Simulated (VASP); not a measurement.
Write the native input for VASP 6.6.1 that does the following.

```yaml
Task: single point
Functional: HSE06
Potentials_or_basis: VASP PAW PBE potentials, release 64 (Cd, Br)
Cutoff: 520 eV
k_mesh: 4 × 4 × 4
Occupations: gaussian, width 0.01 eV
Spin: no spin polarisation
Dipole_correction: no
Grid_for_exact_exchange_PRECFOCK: Normal
Further_INCAR_settings: ALGO = Normal; EDIFF = 1e-06; NBANDS = 20
Share_of_exact_exchange: 0.25
Screening_parameter: 0.2079 1/Å
```

Crystal: CdBr2.

```
Cd Br
1.0
     0.00000    3.47043    3.47043
     3.53984    0.00000    3.47043
     3.53984    3.47043    0.00000
Cd Br
1 2
Direct
  0.00000 0.00000 0.00000
  0.25000 0.25000 0.25000
  0.75000 0.75000 0.75000
```

This cell differs from its parent crystal: uniaxial x strain +2.0%.

The input as run:

POSCAR

```
CdBr2
1.0
    0.0000000000      3.4704294210      3.4704294210
    3.5398380094      0.0000000000      3.4704294210
    3.5398380094      3.4704294210      0.0000000000
Cd Br
1 2
Direct
    0.0000000000      0.0000000000      0.0000000000
    0.2500000000      0.2500000000      0.2500000000
    0.7500000000      0.7500000000      0.7500000000
```

INCAR.step1

```
SYSTEM = CdBr2
PREC = Accurate
ENCUT = 520
EDIFF = 1E-5
ISMEAR = 0
SIGMA = 0.01
LREAL = .FALSE.
LASPH = .TRUE.
NELM = 60
ALGO = Normal
ISIF = 2
LWAVE = .TRUE.
LCHARG = .FALSE.
NBANDS = 20
GGA = PE
```

INCAR.step2

```
SYSTEM = CdBr2
PREC = Accurate
ENCUT = 520
EDIFF = 1E-6
ISMEAR = 0
SIGMA = 0.01
LREAL = .FALSE.
LASPH = .TRUE.
NELM = 60
ALGO = Normal
ISIF = 2
LWAVE = .FALSE.
LCHARG = .FALSE.
GGA = PE
LHFCALC = .TRUE.
HFSCREEN = 0.2079
PRECFOCK = Normal
NBANDS = 20
ISTART = 1
```

KPOINTS

```
regular mesh
0
G
  4 4 4
  0 0 0
```

Potentials or basis: VASP PAW PBE potentials, release 64 (Cd, Br).

Launch:

```console
$ cat potpaw_PBE.64/Cd/POTCAR potpaw_PBE.64/Br/POTCAR > POTCAR
$ cp INCAR.step1 INCAR
$ mpirun -np 1 vasp_std > vasp.out
$ cp INCAR.step2 INCAR
$ mpirun -np 1 vasp_std > vasp.out
```

It gave:

* Pressure: -0.7 GPa
* Band gap on the k mesh: 1.27 eV (least direct gap 2.20 eV)

Caveat: the cell differs from its parent crystal (uniaxial x strain +2.0%); the structure was generated, so it needn't be the stable form of CdBr2; the PAW data sets were made with another functional, which shifts forces and pressure a little.

It took 27 min on 1 thread of Intel(R) Xeon(R) Platinum 8488C (Sapphire Rapids) (shared host), peak memory 0.36 GiB.
